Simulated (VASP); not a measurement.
# ScAl (P1) in VASP: notebook

Runs on ScAl. Level: PBEsol. Tasks: single point.

All numbers are computed with VASP 6.6.1; they aren't measurements. Logs are shortened: lines on timing, memory, paths and dates and some standing lists are left out, and cuts for length are marked.

## (1) The cell of the first run

The typed cell holds 4 atoms: a = 5.813 Å, b = 5.678 Å, c = 3.746 Å, α = 89.73°, β = 89.26°, γ = 135.21°.

## (2) Single point, PBEsol

INCAR reads:

```
  ALGO = Fast
  EDIFF = 1E-7
  ENCUT = 520
  GGA = PS
  ISIF = 2
  ISMEAR = 0
  LASPH = T
  LCHARG = T
  LELF = T
  LREAL = F
  LVHAR = T
  LWAVE = F
  NBANDS = 22
  NELM = 80
  PREC = Accurate
  SIGMA = 0.1
```

KPOINTS reads:

```
k-points
0
Gamma
  6 6 6
```

POSCAR reads:

```
ScAl
1.0
    2.2780325582     -5.3478610218      0.0368666424
    2.1011380951      5.2749700996      0.0138306946
    0.0441884418     -0.0082734916      3.7459477945
Sc Al
2 2
Direct
    0.8549726645      0.1138260522      0.2464746998
    0.1320592322      0.8601382153      0.7466630200
    0.5729345011      0.3840009570      0.2397095643
    0.4013030673      0.5775290091      0.7558236362
```

Potentials or basis: VASP PAW PBE potentials, release 64 (Sc_sv, Al).

Launch:

```bash
cat potpaw_PBE.64/Sc_sv/POTCAR potpaw_PBE.64/Al/POTCAR > POTCAR
mpirun -np 1 vasp_std > vasp.out
```

OUTCAR:

```text
EDIFF = 1E-7
   ENCUT = 520
   GGA = PS
   ISIF = 2
   ISMEAR = 0
   LASPH = T
   LREAL = F
   NELM = 80
   PREC = Accurate

 ion  position               nearest neighbor table
   1  0.855  0.114  0.246-   4 2.88   4 2.89   4 2.90   3 2.93   4 3.00   3 3.20   3 3.27   2 3.38
                             2 3.40
   2  0.132  0.860  0.747-   3 2.83   3 2.86   4 2.93   3 2.93   3 3.04   4 3.16   4 3.31   1 3.38
                             1 3.40
   3  0.573  0.384  0.240-   4 2.66   4 2.73   2 2.83   2 2.86   2 2.93   1 2.93   2 3.04   1 3.20
                             1 3.27
   4  0.401  0.578  0.756-   3 2.66   3 2.73   1 2.88   1 2.89   1 2.90   2 2.93   1 3.00   2 3.16
                             2 3.31

  LATTYP: Found a triclinic cell.
 ALAT       =     4.3800706521
 B/A-ratio  =     1.2963381466
 C/A-ratio  =     0.8552870147
 COS(alpha) =     0.0047487946
 COS(beta)  =     0.0234035253
 COS(gamma) =     0.3545375811

  Lattice vectors:

 A1 = (   4.3791706533,  -0.0728909222,   0.0506973370)
 A2 = (   2.1011380951,   5.2749700996,   0.0138306946)
 A3 = (   0.0441884418,  -0.0082734916,   3.7459477945)

Analysis of symmetry for initial positions (statically):
=====================================================================
 Subroutine PRICEL returns:
 Original cell was already a primitive cell.

 Routine SETGRP: Setting up the symmetry group for a
 triclinic supercell.

 Subroutine GETGRP returns: Found  1 space group operations
 (whereof  1 operations were pure point group operations)
 out of a pool of  2 trial point group operations.

The static configuration has the point symmetry C_1 .

Analysis of symmetry for dynamics (positions and initial velocities):
=====================================================================
 Subroutine PRICEL returns:
 Original cell was already a primitive cell.

 Routine SETGRP: Setting up the symmetry group for a
 triclinic supercell.

 Subroutine GETGRP returns: Found  1 space group operations
 (whereof  1 operations were pure point group operations)
 out of a pool of  2 trial point group operations.

The dynamic configuration has the point symmetry C_1 .

 Subroutine INISYM returns: Found  1 space group operations
 (whereof  1 operations are pure point group operations),
 and found     1 'primitive' translations

[... 98 lines left out ...]
   EDIFF  = 0.1E-06   stopping-criterion for ELM
   LREAL  =      F    real-space projection
   EDIFFG = 0.1E-05   stopping-criterion for IOM
   NSW    =      0    number of steps for IOM
   IBRION =     -1    ionic relax: 0-MD 1-quasi-New 2-CG
   NFREE  =      0    steps in history (QN), initial steepest desc. (CG)
   ISIF   =      2    stress and relaxation
   ISYM   =      2    0-nonsym 1-usesym 2-fastsym
   POTIM  = 0.5000    time-step for ionic-motion
   TEBEG  =    0.0;   TEEND  =   0.0 temperature during run
   PSTRESS=    0.0 pullay stress
   NELECT =      28.0000    total number of electrons
   NUPDOWN=      -1.0000    fix difference up-down
   EMIN   =  10.00;   EMAX   =-10.00  energy-range for DOS
   EFERMI =   0.00;   METHOD = LEGACY
   ISMEAR =     0;   SIGMA  =   0.10  broadening in eV -4-tet -1-fermi 0-gaus
   EFERMI_NEDOS =   21; number of points for ismear=-14 and -15
   IALGO  =     68    algorithm
   IMIX   =      4    mixing-type and parameters
     AMIX     =   0.40;   BMIX     =  1.00
     AMIX_MAG =   1.60;   BMIX_MAG =  1.00
  volume/ion in A,a.u.               =      21.77       146.93
  Fermi-wavevector in a.u.,A,eV,Ry     =   1.121502  2.119331 17.112953  1.257767
  Thomas-Fermi vector in A             =   2.258156
   LORBIT       =      0    0 simple, 1 ext, 2 COOP (PROOUT), +10 PAW based schemes
   GGA     = PS    functional components
   LHFCALC =     F    Hartree Fock is set to
   AEXX    =    0.0000 exact exchange contribution
   IVDW    =     0    specifies the selected vdW correction
   LEPSILON=     F    determine dielectric tensor
   LRPA    =     F    only Hartree local field effects (RPA)
 non-spin polarized calculation
 RMM-DIIS sequential band-by-band and
 Gauss-broadening in eV      SIGMA  =   0.10
  energy-cutoff  :      520.00
  volume of cell :       87.09
 maximum number of plane-waves:      2366
 NGX is ok and might be reduce to    48
   NGX = 21   NGY = 21   NGZ = 13

 number of electron      28.0000003 magnetization

 Free energy of the ion-electron system (eV)
  ---------------------------------------------------
  ext. energy  EPLUGINS =         0.00000000
  ---------------------------------------------------
  free energy    TOTEN  =       -22.56712398 eV

  energy without entropy =      -22.54626831  energy(sigma->0) =      -22.55669615

 E-fermi :   4.3691     XC(G=0):  -9.8507

 val. band max:        4.3667743569   @ k =  -0.0000  -0.0000   0.3333
 cond. band min:       4.3722989321   @ k =  -0.3333   0.3333   0.1667
 fundamental gap:      0.0055245752
 Fermi energy:         4.3690838813

 k-point     1 :       0.0000    0.0000    0.0000
  band No.  band energies     occupation
      1     -44.8574      2.00000
      2     -44.8385      2.00000
      3     -23.6306      2.00000
      4     -23.5843      2.00000
      5     -23.5759      2.00000
      6     -23.5394      2.00000
[... 589 lines left out ...]
     21       7.6948      0.00000
     22       8.1249      0.00000

 [... further k-points ...]

------------------------ aborting loop because EDIFF is reached ----------------------------------------

  FORCE on cell =-STRESS in cart. coord.  units (eV):
  Direction    XX          YY          ZZ          XY          YZ          ZX
  --------------------------------------------------------------------------------------
  -------------------------------------------------------------------------------------
  Total       -1.1538379     -2.1574166     -1.8131907      0.8153236     -0.1978665     -0.9660775
  in kB      -21.2262332    -39.6882691    -33.3558195     14.9988561     -3.6399926    -17.7721563
  external PRESSURE =     -31.4234406 kB  Pullay stress =       0.0000000 kB

 VOLUME and BASIS-vectors are now :
 -----------------------------------------------------------------------------
  energy-cutoff  :      520.00
  volume of cell :       87.09
      direct lattice vectors                 reciprocal lattice vectors
     2.278032558 -5.347861022  0.036866642     0.226882918 -0.090364980 -0.002875971
     2.101138095  5.274970100  0.013830695     0.230013212  0.097961695 -0.002496949
     0.044188442 -0.008273492  3.745947795    -0.003082172  0.000527657  0.266992659

 POSITION                                       TOTAL-FORCE (eV/Angst)
 -----------------------------------------------------------------------------------
      2.19771     -3.97389      0.95638         0.233149      0.043258      0.115080
      2.14110      3.82479      2.81373        -0.525086     -0.047746     -0.054633
      2.12259     -1.04036      0.92437         0.415645      0.463385      0.154450
      2.16105      0.89408      2.85406        -0.123708     -0.458897     -0.214898
 -----------------------------------------------------------------------------------
    total drift:                               -0.000007      0.000057      0.000473

  FREE ENERGIE OF THE ION-ELECTRON SYSTEM (eV)
  ---------------------------------------------------
  free  energy   TOTEN  =       -22.5671239843 eV

  energy  without entropy=      -22.5462683066  energy(sigma->0) =      -22.55669615
```

Wall time 9.8 min (1 thread of Oxide Virtual Turin-like, shared host); peak memory 0.32 GiB.

What came out:

| Property | Result |
| --- | --- |
| Free energy | -22.5671 eV |
| Pressure | -3.1 GPa |
| Largest force | 0.641 eV/Å |
| Band gap on the k mesh | zero (bands 14 and 15 overlap by 1.30 eV) |

Forces in eV/Å, atoms in the order of the input:
```
Sc   0.233  0.043  0.115
Sc  -0.525 -0.048 -0.055
Al   0.416  0.463  0.154
Al  -0.124 -0.459 -0.215
```

Caveat: the cell stands under tension; the PAW data sets were made with another functional, which shifts forces and pressure a little.

## (3) Single point, PBEsol (atoms moved at random and the cell strained at random)

INCAR reads:

```
SYSTEM = ScAl
ALGO     = Fast           ! electronic algorithm
EDIFF    = 1E-6           ! SCF threshold, eV
ENCUT    = 520            ! plane-wave cutoff, eV
GGA      = PS             ! functional
ISIF     = 2              ! what is computed and relaxed
ISMEAR   = 0              ! smearing method
LASPH    = .True.         ! aspherical terms in the spheres
LCHARG   = .False.        ! write CHGCAR
LREAL    = .False.        ! projectors in reciprocal space
LWAVE    = .False.        ! write WAVECAR
NBANDS   = 22             ! bands
NELM     = 100            ! most SCF steps
PREC     = Accurate       ! precision mode
SIGMA    = 0.1            ! smearing width, eV
```

KPOINTS reads:

```
k-points
0
Gamma
  8 8 8
  0 0 0
```

POSCAR is that of step 2.

Potentials or basis: VASP PAW PBE potentials, release 64 (Sc_sv, Al).

Launch:

```bash
cat potpaw_PBE.64/Sc_sv/POTCAR potpaw_PBE.64/Al/POTCAR > POTCAR
mpirun -np 1 vasp_std > vasp.out
```

Run time: 7.7 min. Hardware: 1 thread of Oxide Virtual Turin-like, shared host; peak memory 0.52 GiB.

It converged, with:

```
Free energy            : -22.5590 eV
Pressure               : -3.2 GPa
Largest force          : 0.660 eV/Å
Band gap on the k mesh : zero (bands 14 and 15 overlap by 1.19 eV)
```

Forces on the atoms (eV/Å):
```
Sc   0.240  0.029  0.114
Sc  -0.524 -0.034 -0.054
Al   0.404  0.498  0.157
Al  -0.120 -0.493 -0.217
```

Stress tensor (GPa, compression positive):
```
-2.48  1.61 -1.78
 1.61 -4.08 -0.36
-1.78 -0.36 -2.94
```

Levels at points of the mesh, in eV from the Fermi level:
```csv
k point,band 10,band 11,band 12,band 13,band 14,band 15,band 16,band 17,band 18,band 19
"(0.00, 0.00, 0.00)",-3.46,-1.84,-0.65,-0.20,0.30,0.89,1.10,1.89,1.95,2.09
"(0.50, 0.00, 0.00)",-4.11,-2.44,-2.15,-0.52,0.26,1.17,1.22,1.81,1.96,2.08
"(0.00, 0.50, 0.00)",-4.12,-2.60,-2.19,-0.41,0.25,1.11,1.33,1.82,1.94,2.00
"(0.50, 0.50, 0.00)",-5.25,-0.73,-0.45,0.08,0.37,0.92,1.08,1.54,1.65,2.27
"(0.00, 0.00, 0.50)",-5.00,-1.10,-1.07,-0.63,-0.59,-0.44,-0.35,2.47,2.52,3.11
"(0.50, 0.00, 0.50)",-4.41,-1.70,-1.68,-0.84,-0.72,-0.24,-0.15,2.07,2.09,2.85
"(0.00, 0.50, 0.50)",-4.34,-1.73,-1.61,-0.95,-0.94,-0.15,-0.09,2.01,2.07,2.84
"(0.50, 0.50, 0.50)",-4.48,-2.75,-2.66,-0.33,-0.26,0.41,0.41,1.61,1.67,2.69
```

Caveat: the cell differs from its parent crystal (atoms moved at random and the cell strained at random); the cell stands under tension; the PAW data sets were made with another functional, which shifts forces and pressure a little.
